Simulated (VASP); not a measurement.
A run of VASP 6.6.1 is set up as follows.

The input INCAR:

```
SYSTEM = YAl2N3
PREC = Accurate
ENCUT = 600
EDIFF = 1E-6
ISMEAR = 0
SIGMA = 0.15
LREAL = .FALSE.
LASPH = .TRUE.
NELM = 120
ALGO = Normal
ISIF = 2
LWAVE = .FALSE.
LCHARG = .TRUE.
GGA = PE
LELF = .TRUE.
LVHAR = .TRUE.
NBANDS = 25
GGA_COMPAT = .FALSE.
```

Contents of KPOINTS:

```
Automatic mesh
0
G
  3 3 3
  0 0 0
```

POSCAR

```
YAl2N3
1.0
    5.2844071277     -0.0000000033      0.0000000000
   -2.6422035610      4.5764308182      0.0000000000
    0.0000000000      0.0000000000      2.7138406880
Y Al N
1 2 3
Direct
    0.0000000000      0.0000000000      0.5000000000
    0.3333333333      0.6666666667      0.5000000000
    0.6666666667      0.3333333333      0.5000000000
    0.5000000000      0.0000000000      0.0000000000
    0.0000000000      0.5000000000      0.0000000000
    0.5000000000      0.5000000000      0.0000000000
```

Potentials or basis: VASP PAW PBE potentials, release 64 (Y_sv, Al, N).

Command:

```sh
$ cat potpaw_PBE.64/Y_sv/POTCAR potpaw_PBE.64/Al/POTCAR potpaw_PBE.64/N/POTCAR > POTCAR
$ mpirun -np 1 vasp_std > vasp.out
```

Question: What does it give for the band gap on the k mesh?

Answer: Zero (bands 16 and 17 overlap by 0.63 eV).

Question: Estimate the pressure.

Answer: -0.1 GPa.

Stress tensor (GPa, compression positive):
```
 0.09  0.00  0.00
 0.00  0.09  0.00
 0.00  0.00 -0.61
```

Caveat: the k points lie up to 0.77 Å⁻¹ apart, too coarse for converged energies and pressures of a metal.

Run time: the PBE single point behind this (6 atoms in its input) took 22 s of wall time on one MPI rank of Intel Xeon 8481C. The host was shared with other jobs, which can slow a run.
